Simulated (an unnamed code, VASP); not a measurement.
## One calculation of MgO, two programs

```
CELL_PARAMETERS angstrom
0.00000 2.08059 2.08059
2.08059 0.00000 2.08059
2.08059 2.08059 0.00000
ATOMIC_POSITIONS crystal
Mg 0.00000 0.00000 0.00000
O 0.50000 0.50000 0.50000
```

Alike in both runs: task relaxation of cell and atoms; functional LDA; k mesh 8 × 8 × 8; occupations gaussian, width 0.02 eV; no spin polarisation.

|  | VASP | unnamed code |
| --- | --- | --- |
| version | VASP 6.6.1 | unnamed code |
| potentials or method | VASP PAW LDA potentials, release 64 (Mg_sv, O), cutoff 600 eV | scalar-relativistic, plane waves, PAW |
| valence electrons in the cell | 16 | 16 |

```tsv
	VASP	unnamed code	unnamed code less VASP
gap on the k mesh at the Fermi level, each at its own relaxed structure (eV)	5.03	5.03	-0.004
relaxed volume (Å³/atom)	9.02	9.00	-0.012
relaxed cell length with the largest relative difference (Å)	2.943	2.942	-0.0013
```

LDA's correlation is that of Perdew and Zunger in VASP and of Perdew and Wang (1992) in the unnamed code.

Noted on VASP's run: the cutoff is short for stress, so the pressure is rough.

Run times:

- unnamed code: 1.4 s of wall time on 3 threads of an Intel Xeon at 2.3 GHz, started by `dft run input.yaml --threads 3 --pin off --max-ram 6144MiB --backend cpu --events-out ev --progress --plain --runs-dir out`.

Each run was timed once on a host shared with other jobs, which can slow it. The unnamed code's time covers its whole relaxation, of 4 steps. The unnamed code was a development build. These times show the scale of the cost.
